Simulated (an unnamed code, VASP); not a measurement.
# TaSi3 in VASP and in the unnamed code

File INCAR:

```
  ALGO = Normal
  EDIFF = 1E-7
  EDIFFG = -0.01
  ENCUT = 500
  GGA = PE
  GGA_COMPAT = False
  IBRION = 2
  ISIF = 3
  ISMEAR = 0
  LASPH = True
  LCHARG = False
  LREAL = False
  LWAVE = False
  NELM = 120
  NELMIN = 4
  NSW = 100
  PREC = Accurate
  SIGMA = 0.1
```

Contents of KPOINTS:

```
k-points
0
Gamma
  18 18 18
```

The input POSCAR:

```
TaSi3
1.0
   -1.8551157771      1.8551157771      4.2767396309
    1.8551157771     -1.8551157771      4.2767396309
    1.8551157771      1.8551157771     -4.2767396309
Ta Si
1 3
Direct
    0.0000000000      0.0000000000      0.0000000000
    0.5000000000      0.5000000000      0.0000000000
    0.2500000000      0.7500000000      0.5000000000
    0.7500000000      0.2500000000      0.5000000000
```

Input for the unnamed code:

```yaml
crystal:
  lattice:
    - [-1.8551157771, 1.8551157771, 4.2767396309]
    - [1.8551157771, -1.8551157771, 4.2767396309]
    - [1.8551157771, 1.8551157771, -4.2767396309]
  atoms:
    - { symbol: Ta, position: [0.0, 0.0, 0.0] }
    - { symbol: Si, position: [0.5, 0.5, 0.0] }
    - { symbol: Si, position: [0.25, 0.75, 0.5] }
    - { symbol: Si, position: [0.75, 0.25, 0.5] }
basis:
  ecutwfc: 420
kpoints:
  mp_grid: { grid: [18, 18, 18] }
hamiltonian:
  xc: pbe
scf:
  occupations: { method: gaussian, width: 0.1 }
output:
  forces: true
  stress: true
  eigenvalues: true
relax:
  adjacent_minimum: "off"
  f_tol: 0.01
  max_steps: 80
  cell: { stress_tol: 0.05 }
```

Alike in both runs: task relaxation of cell and atoms; functional PBE; k mesh 18 × 18 × 18; occupations gaussian, width 0.1 eV; no spin polarisation.

```csv
,VASP,unnamed code
version,VASP 6.6.1,unnamed code
potentials or method,"VASP PAW PBE potentials, release 64 (Ta_pv, Si)","scalar-relativistic, plane waves, PAW"
plane-wave cutoff (eV),500,420
valence electrons in the cell,23,25
```

|  | VASP | unnamed code | unnamed code less VASP |
| --- | --- | --- | --- |
| gap on the k mesh at the Fermi level, each at its own relaxed structure (eV) | none | none | - |
| relaxed volume (Å³/atom) | 14.72 | 14.71 | -0.011 |
| relaxed length of the cell vector where the two differ most in proportion (Å) | 4.959 | 4.959 | 0.0000 |

A gap of «none» marks a metal or a gap that the smearing closes. VASP's potentials hold 23 valence electrons a cell and the unnamed code's 25, so a difference there can come from the potentials and not from the codes.

Neither program's run includes spin-orbit coupling.

Run times:

|  | VASP | unnamed code |
| --- | --- | --- |
| wall time | not given | 200 s |
| run on | 1 core | 1 thread |
| processor | Intel Xeon 6975P-C (Granite Rapids) | Arm Neoverse V1 |
| launch command | `mpirun -np 1 vasp_std > vasp.out` | `dft run input.yaml --threads 1 --pin off --max-ram 2560MiB --backend cpu --events-out ev --progress --plain --runs-dir out` |

Each run was timed once on a host shared with other jobs, which can slow it. The unnamed code's time covers its whole relaxation, of 7 steps. The unnamed code was a development build. These times show the scale of the cost.
